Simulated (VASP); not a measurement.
# CoPdO2 (P4_2/mnm) in VASP: further runs, part 2 of 2

VASP 6.6.1. Earlier steps stand in the parts before.

### 3 Relaxation of cell and atoms, PBE, collinear spin, ferromagnetic start

This run uses another cell than the first one, of 11.28 Å³/atom.

INCAR

```
SYSTEM = CoPdO2
  PREC = Accurate
  ENCUT = 600
  EDIFF = 1E-7
  ISMEAR = 0
  SIGMA = 0.15
  LREAL = .False.
  LASPH = .True.
  NELM = 150
  ALGO = Normal
  ISIF = 3
  LWAVE = .False.
  LCHARG = .False.
  ISPIN = 2
  MAGMOM = 3 3 0 0 0 0 0 0
  LORBIT = 11
  LMAXMIX = 4
  GGA = PE
  IBRION = 2
  NSW = 36
  EDIFFG = -0.08
```

KPOINTS

```
regular mesh
0
Gamma
  3 3 3
  0 0 0
```

POSCAR

```
CoPdO2
1.0
    4.5266414000      0.0000000000      0.0000000000
    0.0000000000      4.5266414000      0.0000000000
    0.0000000000      0.0000000000      4.4041848000
Co Pd O
2 2 4
Direct
    0.0000000000      0.0000000000      0.5000000000
    0.5000000000      0.5000000000      0.0000000000
    0.0000000000      0.0000000000      0.0000000000
    0.5000000000      0.5000000000      0.5000000000
    0.7769726000      0.7769726000      0.0000000000
    0.2230274000      0.2230274000      0.0000000000
    0.7230274000      0.2769726000      0.5000000000
    0.2769726000      0.7230274000      0.5000000000
```

Potentials or basis: VASP PAW PBE potentials, release 64 (Co, Pd, O).

Launch:

```
> cat potpaw_PBE.64/Co/POTCAR potpaw_PBE.64/Pd/POTCAR potpaw_PBE.64/O/POTCAR > POTCAR
> mpirun -np 1 vasp_std > vasp.out
```

OUTCAR:

```text
SYSTEM = CoPdO2
   PREC = Accurate
   ENCUT = 600
   EDIFF = 1E-7
   ISMEAR = 0
   LREAL = .False.
   LASPH = .True.
   NELM = 150
   ISIF = 3
   ISPIN = 2
   LORBIT = 11
   GGA = PE
   IBRION = 2
   NSW = 36
   EDIFFG = -0.08

 ion  position               nearest neighbor table
   1  0.000  0.000  0.500-   7 1.77   8 1.77   3 2.20   3 2.20   4 3.20   4 3.20   4 3.20   4 3.20

   2  0.500  0.500  0.000-   5 1.77   6 1.77   4 2.20   4 2.20   3 3.20   3 3.20   3 3.20   3 3.20

   3  0.000  0.000  0.000-   5 1.43   6 1.43   1 2.20   1 2.20   2 3.20   2 3.20   2 3.20   2 3.20

   4  0.500  0.500  0.500-   7 1.43   8 1.43   2 2.20   2 2.20   1 3.20   1 3.20   1 3.20   1 3.20

   5  0.777  0.777  0.000-   3 1.43   2 1.77
   6  0.223  0.223  0.000-   3 1.43   2 1.77
   7  0.723  0.277  0.500-   4 1.43   1 1.77
   8  0.277  0.723  0.500-   4 1.43   1 1.77

  LATTYP: Found a simple tetragonal cell.
 ALAT       =     4.5266414000
 C/A-ratio  =     0.9729475810

  Lattice vectors:

 A1 = (   4.5266414000,   0.0000000000,   0.0000000000)
 A2 = (   0.0000000000,   4.5266414000,   0.0000000000)
 A3 = (   0.0000000000,   0.0000000000,   4.4041848000)

Analysis of symmetry for initial positions (statically):
[... 195 lines left out ...]
  in kB     1519.2135073   1519.2135073    787.9898871     -0.0000000      0.0000000      0.0000000
  external PRESSURE =    1275.4723005 kB  Pullay stress =       0.0000000 kB
[... 1170 lines left out ...]
     39      12.2775      0.00000
     40      12.6161      0.00000

[... ionic steps 4 to 32 ...]

--------------------------------------- Ionic step       33  -------------------------------------------

 number of electron      62.0000022 magnetization      -0.0008996

------------------------ aborting loop because EDIFF is reached ----------------------------------------
[... 81 lines left out ...]
--------------------------------------- Ionic step       35  -------------------------------------------

 number of electron      62.0000022 magnetization      -0.0009420

 Free energy of the ion-electron system (eV)
  ---------------------------------------------------
  ext. energy  EPLUGINS =         0.00000000
  ---------------------------------------------------
  free energy    TOTEN  =       -45.54996785 eV

  energy without entropy =      -45.45974057  energy(sigma->0) =      -45.50485421

 E-fermi :   2.8693     XC(G=0):  -9.6713

 val. band max:        2.8198500093   @ k =   0.3333   0.0000   0.3333
 cond. band min:       2.9393192902   @ k =   0.3333   0.3333   0.0000
 fundamental gap:      0.1194692808
 Fermi energy:         2.8692537258
[... 554 lines left out ...]
  FREE ENERGIE OF THE ION-ELECTRON SYSTEM (eV)
  ---------------------------------------------------
  free  energy   TOTEN  =       -45.5499678511 eV

  energy  without entropy=      -45.4597405683  energy(sigma->0) =      -45.50485421

 reached required accuracy - stopping structural energy minimisation

 total charge

# of ion       s       p       d       tot
------------------------------------------
    1        0.517   0.658   7.364   8.538
    2        0.517   0.658   7.364   8.538
    3        0.521   0.519   8.432   9.471
    4        0.521   0.519   8.432   9.471
    5        1.586   3.374   0.000   4.960
    6        1.586   3.374   0.000   4.960
    7        1.586   3.374   0.000   4.960
    8        1.586   3.374   0.000   4.960
--------------------------------------------------
tot          8.418  15.848  31.591  55.857

 magnetization (x)

# of ion       s       p       d       tot
------------------------------------------
    1        0.000  -0.000  -0.001  -0.001
    2        0.000  -0.000  -0.001  -0.001
    3        0.000  -0.000   0.000   0.000
    4        0.000  -0.000   0.000   0.000
    5       -0.000  -0.000   0.000  -0.000
    6       -0.000  -0.000   0.000  -0.000
    7       -0.000  -0.000   0.000  -0.000
    8       -0.000  -0.000   0.000  -0.000
--------------------------------------------------
tot          0.000  -0.000  -0.001  -0.001
```

Wall time 33 min (1 thread of Intel Xeon Platinum 8259CL at 2.50GHz (Skylake/Cascade Lake), shared host); peak memory 0.28 GiB.

Results:

| Quantity | Value |
| --- | --- |
| Free energy | -45.5500 eV |
| Relaxed volume | 16.13 Å³/atom |
| Relaxed cell | a = 4.969 Å, b = 4.969 Å, c = 5.226 Å, α = 90.00°, β = 90.00°, γ = 90.00° |
| Space group after relaxing (to 0.1 Å) | P4_2/mnm (No. 136) |
| Pressure after relaxing | 0.1 GPa |
| Largest force after relaxing | 0.032 eV/Å |
| Band gap on the k mesh | zero (filled and empty bands overlap) |
| Net moment | 0.00 μB per cell |
| Valence electrons inside the program's atomic spheres | Co 8.54; Pd 9.47; O 4.96 |

Forces on the atoms (eV/Å):
```
Co   0.000  0.000  0.000
Co   0.000  0.000  0.000
Pd   0.000  0.000  0.000
Pd   0.000  0.000  0.000
O   -0.023 -0.023  0.000
O    0.023  0.023  0.000
O    0.023 -0.023  0.000
O   -0.023  0.023  0.000
```

Final structure:
```
Co Pd O
1.0
     4.96907    0.00000    0.00000
     0.00000    4.96907    0.00000
     0.00000    0.00000    5.22590
Co Pd O
2 2 4
Direct
  0.00000 0.00000 0.50000
  0.50000 0.50000 0.00000
  0.00000 0.00000 0.00000
  0.50000 0.50000 0.50000
  0.73353 0.73353 0.00000
  0.26647 0.26647 0.00000
  0.76647 0.23353 0.50000
  0.23353 0.76647 0.50000
```

Levels at points of the mesh, in eV from the Fermi level:
Spin up:
```
           k point  band 27  band 28  band 29  band 30  band 31  band 32  band 33  band 34
(0.00, 0.00, 0.00)    -0.47    -0.47    -0.27    -0.15     0.18     0.63     0.63     0.66
```
Spin down:
```tsv
k point	band 28	band 29	band 30	band 31	band 32	band 33
(0.00, 0.00, 0.00)	-0.47	-0.27	-0.15	0.18	0.63	0.63
```

Caveat: the k points lie up to 0.42 Å⁻¹ apart in the final cell; the volume moved by over 15 % at a fixed basis, so the end points are rough; the moments typed at the start vanished in this run; semilocal functionals often make such compounds metallic where correlation or magnetic order opens a gap, which also shifts bond lengths.

The gap in the log of VASP goes by the Fermi energy; the results here count the filled bands.